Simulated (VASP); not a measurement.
# Cr (Im-3m) in VASP: notebook

Runs on Cr. Level: PBEsol. Tasks: single point.

Everything below comes from runs of VASP 6.6.1. Logs are shortened: lines on timing, memory, paths and dates and some standing lists are left out, and cuts for length are marked.

**1. The cell of the first run**

The structure is cubic, space group Im-3m (No. 229). Conventional cell: a = 2.814 Å, b = 2.814 Å, c = 2.814 Å, α = 90.00°, β = 90.00°, γ = 90.00°. Cr (site symmetry m-3m) has 14 Cr at 2.44 to 2.81 Å within 3.2 Å.

**2. Single point, PBEsol**

Contents of INCAR:

```
SYSTEM = Cr
  ALGO = Normal
  EDIFF = 1E-6
  ENCUT = 520
  GGA = PS
  ISIF = 2
  ISMEAR = 0
  LASPH = .True.
  LCHARG = .True.
  LELF = .True.
  LREAL = .False.
  LVHAR = .True.
  LWAVE = .False.
  NBANDS = 12
  NELM = 100
  PREC = Accurate
  SIGMA = 0.05
```

Contents of KPOINTS:

```
k-points
0
Gamma
  20 20 20
  0 0 0
```

Contents of POSCAR:

```
Cr
1.0
   -1.4068464767      1.4068464767      1.4068464767
    1.4068464767     -1.4068464767      1.4068464767
    1.4068464767      1.4068464767     -1.4068464767
Cr
1
Direct
    0.0000000000      0.0000000000      0.0000000000
```

Potentials or basis: VASP PAW PBE potentials, release 64 (Cr_pv).

Launch:

```sh
$ cat potpaw_PBE.64/Cr_pv/POTCAR > POTCAR
$ mpirun -np 1 vasp_std > vasp.out
```

OUTCAR:

```text
SYSTEM = Cr
   EDIFF = 1E-6
   ENCUT = 520
   GGA = PS
   ISIF = 2
   ISMEAR = 0
   LASPH = .True.
   LREAL = .False.
   NELM = 100
   PREC = Accurate

 ion  position               nearest neighbor table
   1  0.000  0.000  0.000-

  LATTYP: Found a body centered cubic cell.
 ALAT       =     2.8136929534

  Lattice vectors:

 A1 = (  -1.4068464767,   1.4068464767,   1.4068464767)
 A2 = (   1.4068464767,  -1.4068464767,   1.4068464767)
 A3 = (   1.4068464767,   1.4068464767,  -1.4068464767)

Analysis of symmetry for initial positions (statically):
=====================================================================
 Subroutine PRICEL returns:
 Original cell was already a primitive cell.

 Routine SETGRP: Setting up the symmetry group for a
 body centered cubic supercell.

 Subroutine GETGRP returns: Found 48 space group operations
 (whereof 48 operations were pure point group operations)
 out of a pool of 48 trial point group operations.

The static configuration has the point symmetry O_h .

Analysis of symmetry for dynamics (positions and initial velocities):
=====================================================================
 Subroutine PRICEL returns:
 Original cell was already a primitive cell.

 Routine SETGRP: Setting up the symmetry group for a
 body centered cubic supercell.

 Subroutine GETGRP returns: Found 48 space group operations
 (whereof 48 operations were pure point group operations)
 out of a pool of 48 trial point group operations.

The dynamic configuration has the point symmetry O_h .

 Subroutine INISYM returns: Found 48 space group operations
 (whereof 48 operations are pure point group operations),
 and found     1 'primitive' translations

----------------------------------------------------------------------------------------

                                     Primitive cell

  volume of cell :      11.1378

  direct lattice vectors                    reciprocal lattice vectors
    -1.406846477  1.406846477  1.406846477     0.000000000  0.355404807  0.355404807
     1.406846477 -1.406846477  1.406846477     0.355404807  0.000000000  0.355404807
     1.406846477  1.406846477 -1.406846477     0.355404807  0.355404807  0.000000000

  length of vectors
     2.436729576  2.436729576  2.436729576     0.502618298  0.502618298  0.502618298

  position of ions in fractional coordinates (direct lattice)
     0.000000000  0.000000000  0.000000000

  ion indices of the primitive-cell ions
   primitive index   ion index
                 1           1

----------------------------------------------------------------------------------------

 KPOINTS: k-points

Automatic generation of k-mesh.
 Grid dimensions read from file:
 generate k-points for:   20   20   20

 Generating k-lattice:

  Cartesian coordinates                     Fractional coordinates (reciprocal lattice)
     0.000000000  0.017770240  0.017770240     0.050000000  0.000000000  0.000000000
     0.017770240  0.000000000  0.017770240     0.000000000  0.050000000  0.000000000
     0.017770240  0.017770240  0.000000000     0.000000000  0.000000000  0.050000000

  Length of vectors
     0.025130915  0.025130915  0.025130915

  Shift w.r.t. Gamma in fractional coordinates (k-lattice)
     0.000000000  0.000000000  0.000000000

 Subroutine IBZKPT returns following result:
 ===========================================

 Found    256 irreducible k-points:

 Following reciprocal coordinates:
            Coordinates               Weight
  0.000000  0.000000  0.000000      1.000000
  0.050000  0.000000  0.000000     12.000000
  0.100000  0.000000  0.000000     12.000000
  0.150000  0.000000  0.000000     12.000000
  0.200000  0.000000  0.000000     12.000000
  0.250000  0.000000  0.000000     12.000000
[... 16 lines left out ...]
  0.200000  0.100000  0.000000     48.000000
  0.250000  0.100000  0.000000     48.000000
 [... further k-points ...]
   k-points           NKPTS =    256   k-points in BZ     NKDIM =    256   number of bands    NBANDS=     12
   number of dos      NEDOS =    301   number of ions     NIONS =      1
   total plane-waves  NPLWV =   5832
   dimension x,y,z NGX =    18 NGY =   18 NGZ =   18
   dimension x,y,z NGXF=    36 NGYF=   36 NGZF=   36
   ions per type =               1
   NGX,Y,Z   is equivalent  to a cutoff of  12.28, 12.28, 12.28 a.u.
   NGXF,Y,Z  is equivalent  to a cutoff of  24.56, 24.56, 24.56 a.u.
 SYSTEM =  Cr
   PREC   = accura    normal or accurate (medium, high low for compatibility)
   ISTART =      0    job   : 0-new  1-cont  2-samecut
   ICHARG =      2    charge: 1-file 2-atom 10-const
   ISPIN  =      1    spin polarized calculation?
   LNONCOLLINEAR =      F non collinear calculations
   LSORBIT =      F    spin-orbit coupling
   LASPH  =      T    aspherical Exc in radial PAW
   ENCUT  =  520.0 eV  38.22 Ry    6.18 a.u.   4.53  4.53  4.53*2*pi/ulx,y,z
   NELM   =    100;   NELMIN=  2; NELMDL= -5     # of ELM steps
   EDIFF  = 0.1E-05   stopping-criterion for ELM
   LREAL  =      F    real-space projection
   EDIFFG = 0.1E-04   stopping-criterion for IOM
   NSW    =      0    number of steps for IOM
   IBRION =     -1    ionic relax: 0-MD 1-quasi-New 2-CG
   NFREE  =      0    steps in history (QN), initial steepest desc. (CG)
   ISIF   =      2    stress and relaxation
   ISYM   =      2    0-nonsym 1-usesym 2-fastsym
   POTIM  = 0.5000    time-step for ionic-motion
   TEBEG  =    0.0;   TEEND  =   0.0 temperature during run
   PSTRESS=    0.0 pullay stress
   NELECT =      12.0000    total number of electrons
   NUPDOWN=      -1.0000    fix difference up-down
   EMIN   =  10.00;   EMAX   =-10.00  energy-range for DOS
   EFERMI =   0.00;   METHOD = LEGACY
   ISMEAR =     0;   SIGMA  =   0.05  broadening in eV -4-tet -1-fermi 0-gaus
   EFERMI_NEDOS =   21; number of points for ismear=-14 and -15
   IALGO  =     38    algorithm
   IMIX   =      4    mixing-type and parameters
     AMIX     =   0.40;   BMIX     =  1.00
     AMIX_MAG =   1.60;   BMIX_MAG =  1.00
  volume/ion in A,a.u.               =      11.14        75.16
  Fermi-wavevector in a.u.,A,eV,Ry     =   1.678296  3.171519 38.323220  2.816677
  Thomas-Fermi vector in A             =   2.762410
   LORBIT       =      0    0 simple, 1 ext, 2 COOP (PROOUT), +10 PAW based schemes
   GGA     = PS    functional components
   LHFCALC =     F    Hartree Fock is set to
   AEXX    =    0.0000 exact exchange contribution
   IVDW    =     0    specifies the selected vdW correction
   LEPSILON=     F    determine dielectric tensor
   LRPA    =     F    only Hartree local field effects (RPA)
 non-spin polarized calculation
 Gauss-broadening in eV      SIGMA  =   0.05
  energy-cutoff  :      520.00
  volume of cell :       11.14
 maximum number of plane-waves:       321
   NGX =  9   NGY =  9   NGZ =  9

 number of electron      12.0000013 magnetization

 Free energy of the ion-electron system (eV)
  ---------------------------------------------------
  ext. energy  EPLUGINS =         0.00000000
  ---------------------------------------------------
  free energy    TOTEN  =       -10.24430221 eV

  energy without entropy =      -10.24339954  energy(sigma->0) =      -10.24385087

 E-fermi :  11.3698     XC(G=0): -14.0490

 val. band max:       11.3653234906   @ k =   0.1000   0.0500   0.0500
 cond. band min:      11.3859246238   @ k =   0.4500   0.1000   0.0000
 fundamental gap:      0.0206011332
 Fermi energy:        11.3698458638

 k-point     1 :       0.0000    0.0000    0.0000
  band No.  band energies     occupation
      1     -31.1775      2.00000
      2     -31.1775      2.00000
      3     -31.1775      2.00000
      4       3.3377      2.00000
      5      10.3944      2.00000
      6      10.3944      2.00000
      7      10.3944      2.00000
      8      12.5197      0.00000
      9      12.5197      0.00000
     10      18.4613      0.00000
     11      33.9223      0.00000
     12      33.9223      0.00000

 k-point     2 :       0.0500    0.0000    0.0000
  band No.  band energies     occupation
      1     -31.2043      2.00000
      2     -31.1856      2.00000
      3     -31.1777      2.00000
      4       3.4519      2.00000
      5      10.3488      2.00000
      6      10.3873      2.00000
      7      10.4731      2.00000
      8      12.4674      0.00000
      9      12.5227      0.00000
     10      18.4612      0.00000
     11      33.6836      0.00000
     12      33.8999      0.00000

 k-point     3 :       0.1000    0.0000    0.0000
  band No.  band energies     occupation
      1     -31.2815      2.00000
      2     -31.2090      2.00000
      3     -31.1782      2.00000
      4       3.7862      2.00000
      5      10.2187      2.00000
      6      10.3550      2.00000
      7      10.7054      2.00000
      8      12.3393      0.00000
      9      12.5332      0.00000
     10      18.4612      0.00000
     11      32.9858      0.00000
     12      33.7617      0.00000

 k-point     4 :       0.1500    0.0000    0.0000
  band No.  band energies     occupation
      1     -31.4008      2.00000
      2     -31.2455      2.00000
      3     -31.1790      2.00000
      4       4.3140      2.00000
      5      10.0212      2.00000
      6      10.2742      2.00000
      7      11.0785      2.00000
      8      12.2087      0.00000
      9      12.5541      0.00000
     10      18.4611      0.00000
     11      31.8642      0.00000
     12      33.3517      0.00000

 k-point     5 :       0.2000    0.0000    0.0000
  band No.  band energies     occupation
      1     -31.5490      2.00000
      2     -31.2912      2.00000
      3     -31.1801      2.00000
      4       4.9822      2.00000
      5       9.7810      2.00000
      6      10.1482      2.00000
      7      11.5705      0.00000
      8      12.1494      0.00000
      9      12.5886      0.00000
     10      18.4611      0.00000
     11      30.3784      0.00000
     12      32.6146      0.00000
[... 228 lines left out ...]
      1     -31.4649      2.00000
      2     -31.2450      2.00000
      3     -31.2028      2.00000
      4       4.6192      2.00000
      5       9.9968      2.00000
      6      10.0858      2.00000
      7      11.3556      1.31299
      8      12.0937      0.00000
      9      12.6235      0.00000
     10      18.4611      0.00000
     11      31.5426      0.00000
     12      32.6788      0.00000

 k-point    22 :       0.1500    0.1000    0.0000
  band No.  band energies     occupation
      1     -31.5977      2.00000
      2     -31.2892      2.00000
      3     -31.2106      2.00000
      4       5.2704      2.00000
      5       9.7810      2.00000
      6       9.9157      2.00000
      7      11.8777      0.00000
      8      12.0194      0.00000
      9      12.6986      0.00000
     10      18.4610      0.00000
     11      30.3201      0.00000
     12      31.7126      0.00000

 k-point    23 :       0.2000    0.1000    0.0000
  band No.  band energies     occupation
      1     -31.7406      2.00000
      2     -31.3449      2.00000
      3     -31.2147      2.00000
      4       5.9736      2.00000
      5       9.5254      2.00000
      6       9.7978      2.00000
      7      12.0329      0.00000
      8      12.4928      0.00000
      9      12.7877      0.00000
     10      18.4609      0.00000
     11      28.7077      0.00000
     12      30.7718      0.00000

 k-point    24 :       0.2500    0.1000    0.0000
  band No.  band energies     occupation
      1     -31.8803      2.00000
      2     -31.4027      2.00000
      3     -31.2174      2.00000
      4       6.5758      2.00000
      5       9.2837      2.00000
      6       9.8497      2.00000
      7      12.1360      0.00000
      8      12.8254      0.00000
      9      13.2146      0.00000
     10      18.4608      0.00000
     11      26.8903      0.00000
     12      29.9170      0.00000

 [... further k-points ...]

------------------------ aborting loop because EDIFF is reached ----------------------------------------

  FORCE on cell =-STRESS in cart. coord.  units (eV):
  Direction    XX          YY          ZZ          XY          YZ          ZX
  --------------------------------------------------------------------------------------
  -------------------------------------------------------------------------------------
  Total       -0.0332843     -0.0332843     -0.0332843     -0.0000000     -0.0000000      0.0000000
  in kB       -4.7879505     -4.7879505     -4.7879505     -0.0000000     -0.0000000      0.0000000
  external PRESSURE =      -4.7879505 kB  Pullay stress =       0.0000000 kB

 VOLUME and BASIS-vectors are now :
 -----------------------------------------------------------------------------
  energy-cutoff  :      520.00
  volume of cell :       11.14
      direct lattice vectors                 reciprocal lattice vectors
    -1.406846477  1.406846477  1.406846477     0.000000000  0.355404807  0.355404807
     1.406846477 -1.406846477  1.406846477     0.355404807  0.000000000  0.355404807
     1.406846477  1.406846477 -1.406846477     0.355404807  0.355404807  0.000000000

 POSITION                                       TOTAL-FORCE (eV/Angst)
 -----------------------------------------------------------------------------------
      0.00000      0.00000      0.00000        -0.000000     -0.000000      0.000000
 -----------------------------------------------------------------------------------
    total drift:                                0.000000     -0.000000      0.000000

  FREE ENERGIE OF THE ION-ELECTRON SYSTEM (eV)
  ---------------------------------------------------
  free  energy   TOTEN  =       -10.2443022104 eV

  energy  without entropy=      -10.2433995375  energy(sigma->0) =      -10.24385087
```

It used 27 s of CPU time on 1 thread of AMD EPYC 7R13 Processor (Zen 3), on a shared host.

What came out:

* Free energy: -10.2443 eV
* Pressure: -0.5 GPa
* Band gap on the k mesh: zero (band 6 reaches 13.95 eV, above the bottom of band 7 at 10.39 eV)

Caveat: the PAW data sets were made with another functional, which shifts forces and pressure a little; the run has no spin polarisation.

**3. Single point, PBEsol, collinear spin, ferromagnetic start**

Contents of INCAR:

```
ALGO     = Normal         # electronic algorithm
EDIFF    = 1E-6           # SCF threshold, eV
ENCUT    = 520            # plane-wave cutoff, eV
GGA      = PS             # functional
ISIF     = 2              # what is computed and relaxed
ISMEAR   = 0              # smearing method
ISPIN    = 2              # spin polarisation
LASPH    = T              # aspherical terms in the spheres
LCHARG   = F              # write CHGCAR
LMAXMIX  = 4              # l up to which the mixer works
LORBIT   = 11             # projections on sites
LREAL    = F              # projectors in reciprocal space
LWAVE    = F              # write WAVECAR
MAGMOM   = 0.05           # initial moments
NBANDS   = 16             # bands
NELM     = 150            # most SCF steps
PREC     = Accurate       # precision mode
SIGMA    = 0.05           # smearing width, eV
```

Contents of KPOINTS:

```
k-points
0
Gamma
  20 20 20
```

POSCAR is that of step 2.

Potentials or basis: VASP PAW PBE potentials, release 64 (Cr_pv).

Launch:

```sh
$ cat potpaw_PBE.64/Cr_pv/POTCAR > POTCAR
$ mpirun -np 1 vasp_std > vasp.out
```

It used 70 s of CPU time on 1 thread of AMD EPYC 7R13 Processor (Zen 3) (shared host).

It converged, with:

| Item | Value |
| --- | --- |
| Free energy | -10.2443 eV |
| Pressure | -0.5 GPa |
| Band gap on the k mesh | zero (filled and empty bands overlap) |
| Net moment | 0.00 μB per cell |
| Valence electrons inside the program's atomic spheres | Cr 11.14 |

Levels at points of the mesh, in eV from the Fermi level:
Spin up:
```csv
k point,band 3,band 4,band 5,band 6,band 7,band 8,band 9,band 10
"(0.00, 0.00, 0.00)",-42.55,-8.03,-0.98,-0.98,-0.98,1.15,1.15,7.09
"(0.50, 0.00, 0.00)",-42.56,-4.66,-2.61,1.17,1.18,1.52,3.00,7.09
"(0.50, 0.50, 0.50)",-43.26,-4.60,-4.60,2.58,2.58,2.58,7.09,10.89
```
Spin down:
```
           k point  band 3  band 4  band 5  band 6  band 7  band 8  band 9  band 10
(0.00, 0.00, 0.00)  -42.55   -8.03   -0.98   -0.98   -0.98    1.15    1.15     7.09
(0.50, 0.00, 0.00)  -42.56   -4.66   -2.61    1.17    1.18    1.52    3.00     7.09
(0.50, 0.50, 0.50)  -43.26   -4.60   -4.60    2.58    2.58    2.58    7.09    10.89
```

Caveat: the PAW data sets were made with another functional, which shifts forces and pressure a little.

**4. Single point, PBEsol, collinear spin, ferromagnetic start**

This run uses another cell than the first one, of 11.94 Å³/atom, 1.072 times its volume.

Contents of INCAR:

```
SYSTEM = Cr
  PREC = Accurate
  ENCUT = 520
  EDIFF = 1E-7
  ISMEAR = 0
  SIGMA = 0.05
  LREAL = .FALSE.
  LASPH = .TRUE.
  NELM = 150
  ALGO = Normal
  ISIF = 2
  LWAVE = .FALSE.
  LCHARG = .FALSE.
  ISPIN = 2
  MAGMOM = 2
  LORBIT = 11
  LMAXMIX = 4
  GGA = PS
  NBANDS = 16
```

Contents of KPOINTS:

```
Automatic mesh
0
G
  20 20 20
  0 0 0
```

Contents of POSCAR:

```
Cr
1.0
   -1.4400000000      1.4400000000      1.4400000000
    1.4400000000     -1.4400000000      1.4400000000
    1.4400000000      1.4400000000     -1.4400000000
Cr
1
Direct
    0.0000000000      0.0000000000      0.0000000000
```

Launch:

```sh
$ cat potpaw_PBE.64/Cr_pv/POTCAR > POTCAR
$ mpirun -np 1 vasp_std > vasp.out
```

It used 130 s of CPU time on 1 thread of AMD EPYC 7R13 Processor (Zen 3), with other jobs on the host.

Results (log left out):

```yaml
Free_energy: -10.1970 eV
Pressure: -17.5 GPa
Band_gap_on_the_k_mesh: zero (filled and empty bands overlap)
Net_moment: 0.00 μB per cell
Valence_electrons_inside_the_program's_atomic_spheres: Cr 10.98
```

Levels at points of the mesh, in eV from the Fermi level:
Spin up:
```csv
k point,band 2,band 3,band 4,band 5,band 6,band 7,band 8,band 9,band 10,band 11
"(0.00, 0.00, 0.00)",-42.64,-42.64,-7.78,-0.88,-0.88,-0.88,1.05,1.05,7.05,22.02
"(0.50, 0.00, 0.00)",-42.91,-42.65,-4.30,-2.36,1.01,1.06,1.37,2.71,7.05,9.50
"(0.50, 0.50, 0.50)",-43.22,-43.22,-4.16,-4.16,2.34,2.34,2.34,7.05,10.25,10.25
```
Spin down:
| k point | band 4 | band 5 | band 6 | band 7 | band 8 | band 9 |
| --- | --- | --- | --- | --- | --- | --- |
| (0.00, 0.00, 0.00) | -7.78 | -0.88 | -0.88 | -0.88 | 1.05 | 1.05 |
| (0.50, 0.00, 0.00) | -4.30 | -2.36 | 1.01 | 1.06 | 1.37 | 2.71 |
| (0.50, 0.50, 0.50) | -4.16 | -4.16 | 2.34 | 2.34 | 2.34 | 7.05 |

Caveat: the starting moments collapsed, and a magnetic state may lie lower; the PAW data sets were made with another functional, which shifts forces and pressure a little.
